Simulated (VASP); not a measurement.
# FeS2 (Pa-3) in VASP: settings compared

FeS2 is run at these levels: PBE, r2SCAN; tasks: single point.

All numbers are computed with VASP 6.6.1; they aren't measurements. Logs are shortened: lines on timing, memory, paths and dates and some standing lists are left out, and cuts for length are marked.

**1. The cell of the first run**

Symmetry: Pa-3, No. 205, cubic system. The conventional cell has a = 5.403 Å, b = 5.403 Å, c = 5.403 Å, α = 90.00°, β = 90.00°, γ = 90.00°. Fe (site symmetry -3) has 6 S at 2.26 Å within 3.0 Å. S (site symmetry 3) has 1 S at 2.15 Å and 3 Fe at 2.26 Å within 2.8 Å.

**2. Single point, PBE**

Input file INCAR:

```
SYSTEM = FeS2
PREC = Accurate
ENCUT = 600
EDIFF = 1E-6
ISMEAR = 0
SIGMA = 0.01
LREAL = .False.
LASPH = .True.
NELM = 120
ALGO = Normal
ISIF = 2
LWAVE = .False.
LCHARG = .False.
GGA = PE
NBANDS = 52
GGA_COMPAT = .False.
```

Input file KPOINTS:

```
regular mesh
0
Gamma
  6 6 6
  0 0 0
```

Input file POSCAR:

```
FeS2
1.0
    5.4030117406      0.0000000000      0.0000000000
    0.0000000000      5.4030117406      0.0000000000
    0.0000000000      0.0000000000      5.4030117406
Fe S
4 8
Direct
    0.0000000000      0.5000000000      0.5000000000
    0.5000000000      0.5000000000      0.0000000000
    0.5000000000      0.0000000000      0.5000000000
    0.0000000000      0.0000000000      0.0000000000
    0.3849931412      0.1150068588      0.8849931412
    0.1150068588      0.8849931412      0.3849931412
    0.8849931412      0.3849931412      0.1150068588
    0.6150068588      0.6150068588      0.6150068588
    0.3849931412      0.3849931412      0.3849931412
    0.1150068588      0.6150068588      0.8849931412
    0.8849931412      0.1150068588      0.6150068588
    0.6150068588      0.8849931412      0.1150068588
```

Potentials or basis: VASP PAW PBE potentials, release 64 (Fe, S).

Run with:

```
$ cat potpaw_PBE.64/Fe/POTCAR potpaw_PBE.64/S/POTCAR > POTCAR
$ mpirun -np 1 vasp_std > vasp.out
```

OUTCAR:

```text
SYSTEM = FeS2
   PREC = Accurate
   ENCUT = 600
   EDIFF = 1E-6
   ISMEAR = 0
   LREAL = .False.
   LASPH = .True.
   NELM = 120
   ISIF = 2
   GGA = PE

 ion  position               nearest neighbor table
   1  0.000  0.500  0.500-   6 2.26   7 2.26   8 2.26   9 2.26  10 2.26  11 2.26
   2  0.500  0.500  0.000-   5 2.26   7 2.26   8 2.26   9 2.26  10 2.26  12 2.26
   3  0.500  0.000  0.500-   5 2.26   6 2.26   8 2.26   9 2.26  11 2.26  12 2.26
   4  0.000  0.000  0.000-   5 2.26   6 2.26   7 2.26  10 2.26  11 2.26  12 2.26
   5  0.385  0.115  0.885-  12 2.15   3 2.26   4 2.26   2 2.26
   6  0.115  0.885  0.385-  11 2.15   3 2.26   4 2.26   1 2.26
   7  0.885  0.385  0.115-  10 2.15   2 2.26   4 2.26   1 2.26
   8  0.615  0.615  0.615-   9 2.15   2 2.26   3 2.26   1 2.26
   9  0.385  0.385  0.385-   8 2.15   2 2.26   3 2.26   1 2.26
  10  0.115  0.615  0.885-   7 2.15   2 2.26   4 2.26   1 2.26
  11  0.885  0.115  0.615-   6 2.15   3 2.26   4 2.26   1 2.26
  12  0.615  0.885  0.115-   5 2.15   3 2.26   4 2.26   2 2.26

  LATTYP: Found a simple cubic cell.
 ALAT       =     5.4030117406

  Lattice vectors:

 A1 = (   5.4030117406,   0.0000000000,   0.0000000000)
 A2 = (   0.0000000000,   5.4030117406,   0.0000000000)
 A3 = (   0.0000000000,   0.0000000000,   5.4030117406)

Analysis of symmetry for initial positions (statically):
=====================================================================
 Subroutine PRICEL returns:
 Original cell was already a primitive cell.

 Routine SETGRP: Setting up the symmetry group for a
 simple cubic supercell.

 Subroutine GETGRP returns: Found 24 space group operations
 (whereof  6 operations were pure point group operations)
 out of a pool of 48 trial point group operations.

The static configuration has the point symmetry S_6 .
 The point group associated with its full space group is T_h .

Analysis of symmetry for dynamics (positions and initial velocities):
=====================================================================
 Subroutine PRICEL returns:
 Original cell was already a primitive cell.

 Routine SETGRP: Setting up the symmetry group for a
 simple cubic supercell.

 Subroutine GETGRP returns: Found 24 space group operations
 (whereof  6 operations were pure point group operations)
 out of a pool of 48 trial point group operations.

The dynamic configuration has the point symmetry S_6 .
 The point group associated with its full space group is T_h .

 Subroutine INISYM returns: Found 24 space group operations
 (whereof  6 operations are pure point group operations),
 and found     1 'primitive' translations

----------------------------------------------------------------------------------------

                                     Primitive cell

  volume of cell :     157.7276

  direct lattice vectors                    reciprocal lattice vectors
     5.403011741  0.000000000  0.000000000     0.185081959  0.000000000  0.000000000
     0.000000000  5.403011741  0.000000000     0.000000000  0.185081959  0.000000000
     0.000000000  0.000000000  5.403011741     0.000000000  0.000000000  0.185081959

  length of vectors
     5.403011741  5.403011741  5.403011741     0.185081959  0.185081959  0.185081959

  position of ions in fractional coordinates (direct lattice)
     0.000000000  0.500000000  0.500000000
     0.500000000  0.500000000  0.000000000
     0.500000000  0.000000000  0.500000000
     0.000000000  0.000000000  0.000000000
     0.384993141  0.115006859  0.884993141
     0.115006859  0.884993141  0.384993141
     0.884993141  0.384993141  0.115006859
     0.615006859  0.615006859  0.615006859
     0.384993141  0.384993141  0.384993141
     0.115006859  0.615006859  0.884993141
     0.884993141  0.115006859  0.615006859
     0.615006859  0.884993141  0.115006859

  ion indices of the primitive-cell ions
   primitive index   ion index
                 1           1
                 2           2
                 3           3
                 4           4
                 5           5
                 6           6
                 7           7
                 8           8
                 9           9
                10          10
                11          11
                12          12

----------------------------------------------------------------------------------------

 KPOINTS: regular mesh

Automatic generation of k-mesh.
 Grid dimensions read from file:
 generate k-points for:    6    6    6

 Generating k-lattice:

  Cartesian coordinates                     Fractional coordinates (reciprocal lattice)
     0.030846993  0.000000000  0.000000000     0.166666667  0.000000000  0.000000000
     0.000000000  0.030846993  0.000000000     0.000000000  0.166666667  0.000000000
     0.000000000  0.000000000  0.030846993     0.000000000  0.000000000  0.166666667

  Length of vectors
     0.030846993  0.030846993  0.030846993

  Shift w.r.t. Gamma in fractional coordinates (k-lattice)
     0.000000000  0.000000000  0.000000000

 Subroutine IBZKPT returns following result:
 ===========================================

 Found     24 irreducible k-points:

 Following reciprocal coordinates:
            Coordinates               Weight
  0.000000  0.000000  0.000000      1.000000
  0.166667  0.000000  0.000000      6.000000
  0.333333  0.000000  0.000000      6.000000
  0.500000  0.000000  0.000000      3.000000
  0.166667  0.166667  0.000000     12.000000
  0.333333  0.166667  0.000000     12.000000
[... 16 lines left out ...]
  0.500000  0.500000  0.333333      6.000000
  0.500000  0.500000  0.500000      1.000000
   k-points           NKPTS =     24   k-points in BZ     NKDIM =     24   number of bands    NBANDS=     52
   number of dos      NEDOS =    301   number of ions     NIONS =     12
   total plane-waves  NPLWV = 110592
   dimension x,y,z NGX =    48 NGY =   48 NGZ =   48
   dimension x,y,z NGXF=    96 NGYF=   96 NGZF=   96
   ions per type =               4   8
   NGX,Y,Z   is equivalent  to a cutoff of  14.77, 14.77, 14.77 a.u.
   NGXF,Y,Z  is equivalent  to a cutoff of  29.54, 29.54, 29.54 a.u.
 SYSTEM =  FeS2
   PREC   = accura    normal or accurate (medium, high low for compatibility)
   ISTART =      0    job   : 0-new  1-cont  2-samecut
   ICHARG =      2    charge: 1-file 2-atom 10-const
   ISPIN  =      1    spin polarized calculation?
   LNONCOLLINEAR =      F non collinear calculations
   LSORBIT =      F    spin-orbit coupling
   LASPH  =      T    aspherical Exc in radial PAW
   ENCUT  =  600.0 eV  44.10 Ry    6.64 a.u.  10.79 10.79 10.79*2*pi/ulx,y,z
   NELM   =    120;   NELMIN=  2; NELMDL= -5     # of ELM steps
   EDIFF  = 0.1E-05   stopping-criterion for ELM
   LREAL  =      F    real-space projection
   EDIFFG = 0.1E-04   stopping-criterion for IOM
   NSW    =      0    number of steps for IOM
   IBRION =     -1    ionic relax: 0-MD 1-quasi-New 2-CG
   NFREE  =      0    steps in history (QN), initial steepest desc. (CG)
   ISIF   =      2    stress and relaxation
   ISYM   =      2    0-nonsym 1-usesym 2-fastsym
   POTIM  = 0.5000    time-step for ionic-motion
   TEBEG  =    0.0;   TEEND  =   0.0 temperature during run
   PSTRESS=    0.0 pullay stress
   NELECT =      80.0000    total number of electrons
   NUPDOWN=      -1.0000    fix difference up-down
   EMIN   =  10.00;   EMAX   =-10.00  energy-range for DOS
   EFERMI =   0.00;   METHOD = LEGACY
   ISMEAR =     0;   SIGMA  =   0.01  broadening in eV -4-tet -1-fermi 0-gaus
   EFERMI_NEDOS =   21; number of points for ismear=-14 and -15
   IALGO  =     38    algorithm
   IMIX   =      4    mixing-type and parameters
     AMIX     =   0.40;   BMIX     =  1.00
     AMIX_MAG =   1.60;   BMIX_MAG =  1.00
  volume/ion in A,a.u.               =      13.14        88.70
  Fermi-wavevector in a.u.,A,eV,Ry     =   1.305576  2.467181 23.191530  1.704529
  Thomas-Fermi vector in A             =   2.436436
   LORBIT       =      0    0 simple, 1 ext, 2 COOP (PROOUT), +10 PAW based schemes
   GGA     = PE    functional components
   LHFCALC =     F    Hartree Fock is set to
   AEXX    =    0.0000 exact exchange contribution
   IVDW    =     0    specifies the selected vdW correction
   LEPSILON=     F    determine dielectric tensor
   LRPA    =     F    only Hartree local field effects (RPA)
 non-spin polarized calculation
 Gauss-broadening in eV      SIGMA  =   0.01
  energy-cutoff  :      600.00
  volume of cell :      157.73
 maximum number of plane-waves:      5294
 NGX is ok and might be reduce to    48

 number of electron      79.9999990 magnetization

 Free energy of the ion-electron system (eV)
  ---------------------------------------------------
  ext. energy  EPLUGINS =         0.00000000
  ---------------------------------------------------
  free energy    TOTEN  =       -72.10196719 eV

  energy without entropy =      -72.10196719  energy(sigma->0) =      -72.10196719

 E-fermi :   7.9698     XC(G=0): -11.9284

 val. band max:        7.9262986590   @ k =   0.1667   0.1667   0.1667
 cond. band min:       8.5642756820   @ k =   0.0000   0.0000   0.0000
 fundamental gap:      0.6379770230
 Fermi energy:         7.9697757144

 k-point     1 :       0.0000    0.0000    0.0000
  band No.  band energies     occupation
      1      -8.9748      2.00000
      2      -6.8429      2.00000
      3      -6.8429      2.00000
      4      -6.8429      2.00000
      5      -4.3718      2.00000
      6      -4.3718      2.00000
[... 44 lines left out ...]
     51      11.8779      0.00000
     52      11.8779      0.00000
[... 1263 lines left out ...]
     51      11.2377      0.00000
     52      11.2377      0.00000

------------------------ aborting loop because EDIFF is reached ----------------------------------------

  FORCE on cell =-STRESS in cart. coord.  units (eV):
  Direction    XX          YY          ZZ          XY          YZ          ZX
  --------------------------------------------------------------------------------------
  -------------------------------------------------------------------------------------
  Total        0.4323449      0.4323449      0.4323449      0.0000000      0.0000000      0.0000000
  in kB        4.3917053      4.3917053      4.3917053      0.0000000      0.0000000      0.0000000
  external PRESSURE =       4.3917053 kB  Pullay stress =       0.0000000 kB

 VOLUME and BASIS-vectors are now :
 -----------------------------------------------------------------------------
  energy-cutoff  :      600.00
  volume of cell :      157.73
      direct lattice vectors                 reciprocal lattice vectors
     5.403011741  0.000000000  0.000000000     0.185081959  0.000000000  0.000000000
     0.000000000  5.403011741  0.000000000     0.000000000  0.185081959  0.000000000
     0.000000000  0.000000000  5.403011741     0.000000000  0.000000000  0.185081959

 POSITION                                       TOTAL-FORCE (eV/Angst)
 -----------------------------------------------------------------------------------
      0.00000      2.70151      2.70151         0.000000      0.000000     -0.000000
      2.70151      2.70151      0.00000         0.000000      0.000000     -0.000000
      2.70151      0.00000      2.70151         0.000000      0.000000     -0.000000
      0.00000      0.00000      0.00000         0.000000      0.000000     -0.000000
      2.08012      0.62138      4.78163        -0.161343      0.161343     -0.161343
      0.62138      4.78163      2.08012         0.161343     -0.161343     -0.161343
      4.78163      2.08012      0.62138        -0.161343     -0.161343      0.161343
      3.32289      3.32289      3.32289         0.161343      0.161343      0.161343
      2.08012      2.08012      2.08012        -0.161343     -0.161343     -0.161343
      0.62138      3.32289      4.78163         0.161343      0.161343     -0.161343
      4.78163      0.62138      3.32289        -0.161343      0.161343      0.161343
      3.32289      4.78163      0.62138         0.161343     -0.161343      0.161343
 -----------------------------------------------------------------------------------
    total drift:                                0.000000      0.000000      0.000000

  FREE ENERGIE OF THE ION-ELECTRON SYSTEM (eV)
  ---------------------------------------------------
  free  energy   TOTEN  =       -72.1019671906 eV

  energy  without entropy=      -72.1019671906  energy(sigma->0) =      -72.10196719
```

Wall time 7.9 min (1 thread of Oxide Virtual Turin-like, shared host); peak memory 0.39 GiB.

What came out:

| Item | Value |
| --- | --- |
| Free energy | -72.1020 eV |
| Pressure | 0.4 GPa |
| Largest force | 0.279 eV/Å |
| Band gap on the k mesh | 0.64 eV (least direct gap 0.68 eV) |

Forces in eV/Å, atoms in the order of the input:
```
Fe   0.000  0.000  0.000
Fe   0.000  0.000  0.000
Fe   0.000  0.000  0.000
Fe   0.000  0.000  0.000
S   -0.161  0.161 -0.161
S    0.161 -0.161 -0.161
S   -0.161 -0.161  0.161
S    0.161  0.161  0.161
S   -0.161 -0.161 -0.161
S    0.161  0.161 -0.161
S   -0.161  0.161  0.161
S    0.161 -0.161  0.161
```

Levels at points of the mesh, in eV from the valence-band top:
| k point | band 38 | band 39 | band 40 | band 41 | band 42 | band 43 |
| --- | --- | --- | --- | --- | --- | --- |
| (0.00, 0.00, 0.00) | -0.31 | -0.31 | -0.04 | 0.64 | 1.56 | 1.56 |
| (0.50, 0.00, 0.00) | -0.14 | -0.01 | -0.01 | 1.57 | 1.57 | 1.75 |
| (0.50, 0.50, 0.00) | -0.12 | -0.12 | -0.12 | 1.88 | 1.88 | 1.88 |
| (0.50, 0.50, 0.50) | -0.34 | -0.34 | -0.34 | 1.46 | 1.46 | 1.46 |

A k mesh can miss the band edges. Spin polarisation is off, so any magnetic state and its effect on volume and gap are missing.

**3. Single point, r2SCAN**

POSCAR is that of step 2.

Input file INCAR.step1:

```
  PREC = Accurate
  ENCUT = 660
  ISMEAR = 0
  SIGMA = 0.01
  LREAL = False
  LASPH = True
  NELM = 120
  NBANDS = 52
  GGA = PE
  ALGO = Normal
  EDIFF = 1E-5
  LWAVE = True
  LCHARG = False
  GGA_COMPAT = False
```

Input file INCAR.step2:

```
  PREC = Accurate
  ENCUT = 660
  EDIFF = 1E-6
  ISMEAR = 0
  SIGMA = 0.01
  LREAL = False
  LASPH = True
  NELM = 120
  ALGO = Normal
  ISIF = 2
  LWAVE = False
  LCHARG = False
  METAGGA = R2SCAN
  LMIXTAU = True
  NBANDS = 52
  ISTART = 1
  GGA_COMPAT = False
```

Input file KPOINTS:

```
regular mesh
0
Gamma
  6 6 6
```

Potentials or basis: VASP PAW PBE potentials, release 64 (Fe, S).

Run with:

```
$ cat potpaw_PBE.64/Fe/POTCAR potpaw_PBE.64/S/POTCAR > POTCAR
$ cp INCAR.step1 INCAR
$ mpirun -np 1 vasp_std > vasp.out
$ cp INCAR.step2 INCAR
$ mpirun -np 1 vasp_std > vasp.out
```

It took 32 min on 1 thread of Oxide Virtual Turin-like, shared host; peak memory 0.45 GiB.

It converged, with:

```
Free energy            : -127.6309 eV
Pressure               : 0.0 GPa
Largest force          : 0.085 eV/Å
Band gap on the k mesh : 0.95 eV (least direct gap 1.01 eV)
```

Forces on the atoms (eV/Å):
```
Fe   0.000  0.000  0.000
Fe   0.000  0.000  0.000
Fe   0.000  0.000  0.000
Fe   0.000  0.000  0.000
S    0.049 -0.049  0.049
S   -0.049  0.049  0.049
S    0.049  0.049 -0.049
S   -0.049 -0.049 -0.049
S    0.049  0.049  0.049
S   -0.049 -0.049  0.049
S    0.049 -0.049 -0.049
S   -0.049  0.049 -0.049
```

Levels at points of the mesh, in eV from the valence-band top:
| k point | band 37 | band 38 | band 39 | band 40 | band 41 | band 42 | band 43 | band 44 |
| --- | --- | --- | --- | --- | --- | --- | --- | --- |
| (0.00, 0.00, 0.00) | -0.16 | -0.16 | -0.16 | -0.06 | 0.95 | 2.00 | 2.00 | 2.00 |
| (0.50, 0.00, 0.00) | -0.12 | -0.12 | 0.00 | 0.00 | 2.07 | 2.07 | 2.08 | 2.08 |
| (0.50, 0.50, 0.00) | -0.09 | -0.09 | -0.09 | -0.09 | 2.29 | 2.29 | 2.29 | 2.29 |
| (0.50, 0.50, 0.50) | -0.34 | -0.34 | -0.34 | -0.34 | 2.00 | 2.00 | 2.00 | 2.00 |

Caveat: the PAW data sets were made with another functional, which shifts forces and pressure a little.
